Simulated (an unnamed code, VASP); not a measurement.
## Two plane-wave programs on CuI

POSCAR

```
CuI
1.0
    3.0315000000      3.0315000000      0.0000000000
   -3.0315000000      3.0315000000      0.0000000000
    0.0000000000      3.0315000000      3.0315000000
Cu I
1 1
Direct
    0.7500000000      0.2500000000      0.5000000000
    0.0000000000      0.0000000000      0.0000000000
```

INCAR.step1

```
SYSTEM = CuI
ALGO = Normal ; EDIFF = 1E-4
ENCUT = 600 ; GGA = PE
ISMEAR = -1 ; LASPH = .TRUE.
LCHARG = .FALSE. ; LREAL = .FALSE.
LWAVE = .TRUE. ; NELM = 80
PREC = Accurate ; SIGMA = 0.1
```

Contents of INCAR.step2:

```
SYSTEM = CuI
ALGO = Normal ; EDIFF = 1E-7
EDIFFG = -0.002 ; ENCUT = 600
IBRION = 2 ; ISIF = 3
ISMEAR = -1 ; ISTART = 1
LASPH = .TRUE. ; LCHARG = .FALSE.
LMIXTAU = .TRUE. ; LREAL = .FALSE.
LWAVE = .FALSE. ; METAGGA = R2SCAN
NELM = 80 ; NSW = 100
PREC = Accurate ; SIGMA = 0.1
```

Contents of KPOINTS:

```
k-points
0
G
  10 10 10
  0 0 0
```

Input for the unnamed code:

```yaml
crystal:
  lattice:
    - [3.0315, 3.0315, 0.0]
    - [-3.0315, 3.0315, 0.0]
    - [0.0, 3.0315, 3.0315]
  atoms:
    - { symbol: Cu, position: [0.75, 0.25, 0.5] }
    - { symbol: I, position: [0.0, 0.0, 0.0] }
kpoints:
  mp_grid: { grid: [10, 10, 10] }
scf:
  occupations: { method: fermi_dirac, width: 0.1 }
hamiltonian:
  xc: r2scan
  pseudopotentials: { kind: paw }
relax:
  f_tol: 0.002
  max_steps: 80
  cell: {}
output:
  forces: true
  stress: true
```

Alike in both runs: task relaxation of cell and atoms; functional r2SCAN; k mesh 10 × 10 × 10; occupations fermi-dirac, width 0.1 eV; no spin polarisation.

```csv
,VASP,unnamed code
version,VASP 6.6.1,unnamed code
potentials or method,"VASP PAW PBE potentials, release 64 (Cu, I)","PAW with the unnamed code's default frozen-core files, scalar-relativistic"
plane-wave cutoff (eV),600,500
valence electrons in the cell,18,36
```

The unnamed code gave:

- relaxed volume (Å³/atom): 27.32
- relaxed length of the cell vector where the two differ most in proportion (Å): 4.259

Problem. What did VASP give for the same quantities?

Solution. Relaxed volume (Å³/atom): 27.29; relaxed length of the cell vector where the two differ most in proportion (Å): 4.258.

VASP's potentials were made for PBE, not for r2SCAN. VASP's potentials hold 18 valence electrons a cell and the unnamed code's 36, so a difference there can come from the potentials and not from the codes.

Neither program's run includes spin-orbit coupling.

Cost of the runs:

- unnamed code: 39 s of wall time on 1 thread of an Arm Neoverse V2, started by `dft run input.yaml --threads 1 --pin off --max-ram 3072MiB --backend cpu --events-out ev --progress --plain --runs-dir out`.

Each time is that of a single run on a host shared with other jobs, which can slow it. The unnamed code's time covers its whole relaxation, of 3 steps. The unnamed code was a development build. These times show the scale of the cost.
